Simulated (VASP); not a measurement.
# FePt (P4/mmm) in VASP: a series of runs, part 2 of 2

VASP 6.6.1. The steps go on from the part before.

**3. Single point, PBE, collinear spin, ferromagnetic start**

This run uses another cell than the first one, of 13.80 Å³/atom.

Contents of INCAR:

```
SYSTEM = FePt
ALGO     = Normal         ! electronic algorithm
EDIFF    = 1E-6           ! SCF threshold, eV
ENCUT    = 520            ! plane-wave cutoff, eV
GGA      = PE             ! functional
ISIF     = 2              ! what is computed and relaxed
ISMEAR   = 1              ! smearing method
ISPIN    = 2              ! spin polarisation
LASPH    = .True.         ! aspherical terms in the spheres
LCHARG   = .True.         ! write CHGCAR
LELF     = .True.         ! ELF
LMAXMIX  = 4              ! l up to which the mixer works
LORBIT   = 11             ! projections on sites
LREAL    = .False.        ! projectors in reciprocal space
LVHAR    = .True.       
LWAVE    = .False.        ! write WAVECAR
MAGMOM   = 3.5 0          ! initial moments
NBANDS   = 20             ! bands
NELM     = 150            ! most SCF steps
PREC     = Accurate       ! precision mode
SIGMA    = 0.1            ! smearing width, eV
```

Contents of KPOINTS:

```
k-points
0
Gamma
  10 10 7
  0 0 0
```

Contents of POSCAR:

```
FePt
1.0
    2.7235000000      0.0000000000      0.0000000000
    0.0000000000      2.7235000000      0.0000000000
    0.0000000000      0.0000000000      3.7200000000
Fe Pt
1 1
Direct
    0.0000000000      0.0000000000      0.0000000000
    0.5000000000      0.5000000000      0.5000000000
```

Potentials or basis: VASP PAW PBE potentials, release 64 (Fe, Pt).

Command:

```bash
$ cat potpaw_PBE.64/Fe/POTCAR potpaw_PBE.64/Pt/POTCAR > POTCAR
$ mpirun -np 1 vasp_std > vasp.out
```

OUTCAR:

```text
SYSTEM = FePt
   EDIFF = 1E-6
   ENCUT = 520
   GGA = PE
   ISIF = 2
   ISMEAR = 1
   ISPIN = 2
   LASPH = .True.
   LORBIT = 11
   LREAL = .False.
   NELM = 150
   PREC = Accurate

 ion  position               nearest neighbor table
   1  0.000  0.000  0.000-   2 2.68   2 2.68   2 2.68   2 2.68   2 2.68   2 2.68   2 2.68   2 2.68

   2  0.500  0.500  0.500-   1 2.68   1 2.68   1 2.68   1 2.68   1 2.68   1 2.68   1 2.68   1 2.68

  LATTYP: Found a simple tetragonal cell.
 ALAT       =     2.7235000000
 C/A-ratio  =     1.3658894804

  Lattice vectors:

 A1 = (   2.7235000000,   0.0000000000,   0.0000000000)
 A2 = (   0.0000000000,   2.7235000000,   0.0000000000)
 A3 = (   0.0000000000,   0.0000000000,   3.7200000000)

Analysis of symmetry for initial positions (statically):
=====================================================================
 Subroutine PRICEL returns:
 Original cell was already a primitive cell.

 Routine SETGRP: Setting up the symmetry group for a
 simple tetragonal supercell.

[... 751 lines left out ...]
      5       6.3327      1.00000
      6       7.9090      1.00000
[... 541 lines left out ...]
     19      31.9182      0.00000
     20      32.2219      0.00000

 [... further k-points ...]

------------------------ aborting loop because EDIFF is reached ----------------------------------------

  FORCE on cell =-STRESS in cart. coord.  units (eV):
  Direction    XX          YY          ZZ          XY          YZ          ZX
  --------------------------------------------------------------------------------------
  -------------------------------------------------------------------------------------
  Total        0.4775832      0.4775832      0.5507084      0.0000000      0.0000000      0.0000000
  in kB       27.7307695     27.7307695     31.9767674      0.0000000      0.0000000      0.0000000
  external PRESSURE =      29.1461021 kB  Pullay stress =       0.0000000 kB

 VOLUME and BASIS-vectors are now :
 -----------------------------------------------------------------------------
  energy-cutoff  :      520.00
  volume of cell :       27.59
      direct lattice vectors                 reciprocal lattice vectors
     2.723500000  0.000000000  0.000000000     0.367174592  0.000000000  0.000000000
     0.000000000  2.723500000  0.000000000     0.000000000  0.367174592  0.000000000
     0.000000000  0.000000000  3.720000000     0.000000000  0.000000000  0.268817204

 POSITION                                       TOTAL-FORCE (eV/Angst)
 -----------------------------------------------------------------------------------
      0.00000      0.00000      0.00000         0.000000      0.000000      0.000000
      1.36175      1.36175      1.86000         0.000000      0.000000      0.000000
 -----------------------------------------------------------------------------------
    total drift:                               -0.000000      0.000000      0.000000

  FREE ENERGIE OF THE ION-ELECTRON SYSTEM (eV)
  ---------------------------------------------------
  free  energy   TOTEN  =       -14.8006356095 eV

  energy  without entropy=      -14.7999255212  energy(sigma->0) =      -14.80039891

 total charge

# of ion       s       p       d       tot
------------------------------------------
    1        0.409   0.453   6.124   6.986
    2        0.714   0.666   8.055   9.436
--------------------------------------------------
tot          1.124   1.119  14.179  16.422

 magnetization (x)

# of ion       s       p       d       tot
------------------------------------------
    1        0.004  -0.008   2.920   2.917
    2       -0.026  -0.067   0.428   0.334
--------------------------------------------------
tot         -0.022  -0.075   3.347   3.251
```

OSZICAR:

```text
N       E                     dE             d eps       ncg     rms          rms(c)
DAV:   1     0.924533963914E+02    0.92453E+02   -0.83918E+03  7176   0.994E+02
DAV:   2    -0.124559985321E+02   -0.10491E+03   -0.92670E+02  6864   0.216E+02
DAV:   3    -0.162009579578E+02   -0.37450E+01   -0.36470E+01  7824   0.467E+01
DAV:   4    -0.162442282236E+02   -0.43270E-01   -0.43239E-01  7560   0.427E+00
DAV:   5    -0.162453751839E+02   -0.11470E-02   -0.11469E-02  7952   0.777E-01    0.167E+01
DAV:   6    -0.175386706801E+02   -0.12933E+01   -0.11426E+01  7520   0.641E+01    0.251E+01
DAV:   7    -0.149288525533E+02    0.26098E+01   -0.76533E+00  8648   0.594E+01    0.812E+00
DAV:   8    -0.148684421690E+02    0.60410E-01   -0.33270E-01  8364   0.740E+00    0.376E+00
DAV:   9    -0.148130960370E+02    0.55346E-01   -0.60843E-02  9744   0.441E+00    0.183E+00
DAV:  10    -0.148014516318E+02    0.11644E-01   -0.30139E-02 10092   0.292E+00    0.607E-01
DAV:  11    -0.148007438232E+02    0.70781E-03   -0.29427E-03  9732   0.756E-01    0.271E-01
DAV:  12    -0.148006418028E+02    0.10202E-03   -0.17316E-04  9380   0.151E-01    0.943E-02
DAV:  13    -0.148006376235E+02    0.41793E-05   -0.19982E-05  7984   0.457E-02    0.346E-02
DAV:  14    -0.148006355775E+02    0.20460E-05   -0.73414E-06  8956   0.429E-02    0.133E-02
DAV:  15    -0.148006356095E+02   -0.32009E-07   -0.10849E-06  5104   0.121E-02
   1 F= -.14800636E+02 E0= -.14800399E+02  d E =-.710088E-03  mag=     3.2739
```

It took 45 s on 1 thread of Intel Xeon 8481C, shared host; peak memory 0.2 GiB.

Results:

```yaml
Free_energy: -14.8006 eV
Pressure: 2.9 GPa
Net_moment: 3.27 μB per cell
Site_moments: Fe +2.92; Pt +0.33 μB
Valence_electrons_inside_the_program's_atomic_spheres: Fe 6.99; Pt 9.44
```

Levels at points of the mesh, in eV from the Fermi level:
Spin up:
| k point | band 8 | band 9 | band 10 | band 11 | band 12 | band 13 | band 14 | band 15 |
| --- | --- | --- | --- | --- | --- | --- | --- | --- |
| (0.00, 0.00, 0.00) | -1.98 | -0.56 | -0.43 | -0.43 | 2.25 | 9.73 | 11.63 | 11.63 |
| (0.50, 0.00, 0.00) | -2.57 | -2.18 | -1.66 | 0.10 | 1.99 | 10.42 | 10.52 | 12.51 |
| (0.50, 0.50, 0.00) | -0.51 | -0.51 | 0.51 | 1.58 | 1.58 | 7.56 | 9.99 | 10.86 |
Spin down:
| k point | band 5 | band 6 | band 7 | band 8 | band 9 | band 10 | band 11 | band 12 |
| --- | --- | --- | --- | --- | --- | --- | --- | --- |
| (0.00, 0.00, 0.00) | -2.40 | -0.83 | -0.80 | 0.56 | 1.63 | 1.63 | 1.65 | 2.43 |
| (0.50, 0.00, 0.00) | -2.49 | -1.41 | -1.22 | -0.92 | 0.50 | 0.65 | 2.33 | 2.53 |
| (0.50, 0.50, 0.00) | 0.91 | 1.21 | 1.62 | 1.69 | 1.70 | 1.70 | 1.71 | 1.71 |

Caveat: spin-orbit coupling is left out, which moves the levels of the heavy elements.

**4. Single point, PBE, collinear spin, ferromagnetic start**

This run uses another cell than the first one, of 14.07 Å³/atom.

Contents of INCAR:

```
SYSTEM = FePt
PREC     = Accurate       ! precision mode
ENCUT    = 520            ! plane-wave cutoff, eV
EDIFF    = 1E-6           ! SCF threshold, eV
ISMEAR   = 1              ! smearing method
SIGMA    = 0.1            ! smearing width, eV
LREAL    = .FALSE.        ! projectors in reciprocal space
LASPH    = .TRUE.         ! aspherical terms in the spheres
NELM     = 150            ! most SCF steps
ALGO     = Normal         ! electronic algorithm
ISIF     = 2              ! what is computed and relaxed
LWAVE    = .FALSE.        ! write WAVECAR
LCHARG   = .FALSE.        ! write CHGCAR
ISPIN    = 2              ! spin polarisation
MAGMOM   = 3.5 0          ! initial moments
LORBIT   = 11             ! projections on sites
LMAXMIX  = 4              ! l up to which the mixer works
GGA      = PE             ! functional
NBANDS   = 20             ! bands
```

Contents of KPOINTS:

```
Automatic mesh
0
G
  10 10 7
  0 0 0
```

Contents of POSCAR:

```
FePt
1.0
    2.7415369495      0.0000000000      0.0000000000
    0.0000000000      2.7415369495      0.0000000000
    0.0000000000      0.0000000000      3.7446364796
Fe Pt
1 1
Direct
    0.0000000000      0.0000000000      0.0000000000
    0.5000000000      0.5000000000      0.5000000000
```

Command:

```bash
$ cat potpaw_PBE.64/Fe/POTCAR potpaw_PBE.64/Pt/POTCAR > POTCAR
$ mpirun -np 1 vasp_std > vasp.out
```

Wall time 44 s (1 thread of Intel Xeon 8481C, shared host); peak memory 0.2 GiB.

Results (log left out):

```
Free energy                                           : -14.8040 eV
Pressure                                              : -1.1 GPa
Net moment                                            : 3.32 μB per cell
Site moments                                          : Fe +2.96; Pt +0.34 μB
Valence electrons inside the program's atomic spheres : Fe 6.95; Pt 9.39
```

Stress tensor (GPa, compression positive):
```
-1.21  0.00  0.00
 0.00 -1.21  0.00
 0.00  0.00 -0.91
```

Levels at points of the mesh, in eV from the Fermi level:
Spin up:
```
           k point  band 7  band 8  band 9  band 10  band 11  band 12  band 13  band 14  band 15  band 16
(0.00, 0.00, 0.00)   -2.19   -1.99   -0.57    -0.47    -0.47     2.24     9.49    11.51    11.51    17.14
(0.50, 0.00, 0.00)   -2.64   -2.58   -2.21    -1.63     0.03     1.92    10.30    10.36    12.28    13.01
(0.50, 0.50, 0.00)   -0.61   -0.56   -0.56     0.48     1.58     1.58     7.36     9.75    10.77    12.21
```
Spin down:
```tsv
k point	band 6	band 7	band 8	band 9	band 10	band 11
(0.00, 0.00, 0.00)	-0.78	-0.77	0.57	1.60	1.60	1.64
(0.50, 0.00, 0.00)	-1.37	-1.16	-0.85	0.52	0.67	2.26
(0.50, 0.50, 0.00)	1.19	1.61	1.67	1.67	1.67	1.71
```

Caveat: spin-orbit coupling is left out, which moves the levels of the heavy elements.

**5. Overview**

| cell | gap on the mesh (eV) | pressure (GPa) | moment (μB) |
| --- | --- | --- | --- |
| a = 2.705, b = 2.705, c = 3.695 Å, 2 atoms | none | 7.5 | 3.23 |
| a = 2.724, b = 2.724, c = 3.720 Å, 2 atoms | none | 2.9 | 3.27 |
| a = 2.742, b = 2.742, c = 3.745 Å, 2 atoms | none | -1.1 | 3.32 |

Alike in all rows: task single point; level PBE; potentials or basis VASP PAW PBE potentials, release 64 (Fe, Pt); spin collinear, ferromagnetic start; k mesh 10 × 10 × 7; cutoff (eV) 520; smearing methfessel-paxton 0.1 eV.

Caveats: spin-orbit coupling is left out, which moves the levels of the heavy elements; the cell stands under pressure (at least some runs).

Absolute energies hang on the potentials; compare differences alone.
